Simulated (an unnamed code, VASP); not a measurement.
# Two plane-wave programs on Ge

INCAR

```
SYSTEM = Ge
PREC = Accurate
ENCUT = 520
EDIFF = 1E-7
ISMEAR = 0
SIGMA = 0.15
LREAL = .FALSE.
LASPH = .TRUE.
NELM = 60
ALGO = Fast
ISIF = 2
LWAVE = .FALSE.
LCHARG = .TRUE.
GGA = PS
LVHAR = .TRUE.
NBANDS = 66
KPAR = 4
```

File KPOINTS:

```
regular mesh
0
G
  9 9 9
  0 0 0
```

File POSCAR:

```
Ge
1.0
    5.1701000000      2.9849586267      2.0698666667
   -5.1701000000      2.9849586267      2.0698666667
    0.0000000000     -5.9699172535      2.0698666667
Ge
8
Direct
    0.7160166262      0.7160166262      0.7160166262
    0.2839833738      0.2839833738      0.2839833738
    0.0302911486      0.7262027915      0.5337905696
    0.5337905696      0.0302911486      0.7262027915
    0.7262027915      0.5337905696      0.0302911486
    0.9697088514      0.2737972085      0.4662094304
    0.4662094304      0.9697088514      0.2737972085
    0.2737972085      0.4662094304      0.9697088514
```

Input for the unnamed code:

```yaml
crystal:
  lattice:
    - [5.1701, 2.9849586267, 2.0698666667]
    - [-5.1701, 2.9849586267, 2.0698666667]
    - [0.0, -5.9699172535, 2.0698666667]
  atoms:
    - { symbol: Ge, position: [0.7160166262, 0.7160166262, 0.7160166262] }
    - { symbol: Ge, position: [0.2839833738, 0.2839833738, 0.2839833738] }
    - { symbol: Ge, position: [0.0302911486, 0.7262027915, 0.5337905696] }
    - { symbol: Ge, position: [0.5337905696, 0.0302911486, 0.7262027915] }
    - { symbol: Ge, position: [0.7262027915, 0.5337905696, 0.0302911486] }
    - { symbol: Ge, position: [0.9697088514, 0.2737972085, 0.4662094304] }
    - { symbol: Ge, position: [0.4662094304, 0.9697088514, 0.2737972085] }
    - { symbol: Ge, position: [0.2737972085, 0.4662094304, 0.9697088514] }
basis:
  ecutwfc: 420
kpoints:
  mp_grid: { grid: [9, 9, 9] }
hamiltonian:
  xc: pbesol
  pseudopotentials: { kind: paw, paw: { folder: soft_1 } }
scf:
  occupations: { method: gaussian, width: 0.15 }
output:
  forces: true
  stress: true
  eigenvalues: true
```

Alike in both runs: task single point; functional PBEsol; k mesh 9 × 9 × 9; occupations gaussian, width 0.15 eV; no spin polarisation.

|  | VASP | unnamed code |
| --- | --- | --- |
| version | VASP 6.6.1 | unnamed code |
| potentials or method | VASP PAW PBE potentials, release 64 (Ge_d) | scalar-relativistic, plane waves, PAW |
| plane-wave cutoff (eV) | 520 | 420 |
| valence electrons in the cell | 112 | 112 |

The unnamed code gave:

- gap on the k mesh at the Fermi level (eV): none
- pressure (GPa): -7.8
- traceless stress, the component that is largest in VASP (GPa): -0.46
- rms of the force components (eV/Å): 0.189

**Question.** Estimate VASP's values.

**Answer.** gap on the k mesh at the Fermi level (eV): none; pressure (GPa): -7.8; traceless stress, the component that is largest in VASP (GPa): -0.46; rms of the force components (eV/Å): 0.190.

VASP's potentials were made for PBE, not for PBEsol, and the unnamed code warns of the same on its side. Atom by atom the forces differ by 0.001 eV/Å (rms over components). A gap of «none» marks a metal or a gap that the smearing closes. The functional is the same, so the differences come from potentials, cutoffs and numerics.

Time and hardware:

|  | unnamed code | VASP |
| --- | --- | --- |
| wall time | 23 s | not given |
| run on | 4 threads | 4 cores (one MPI rank each) |
| processor | Arm Neoverse V2 | virtual AMD Turin |
| launch command | `dft run input.yaml --threads 4 --pin off --max-ram 8192MiB --backend cpu --events-out ev --progress --plain --runs-dir out` | `mpirun -np 4 vasp_std > vasp.out` |

Each run was timed once on a host shared with other jobs, which can slow it. A run may also have computed things that aren't shown. The unnamed code was a development build.
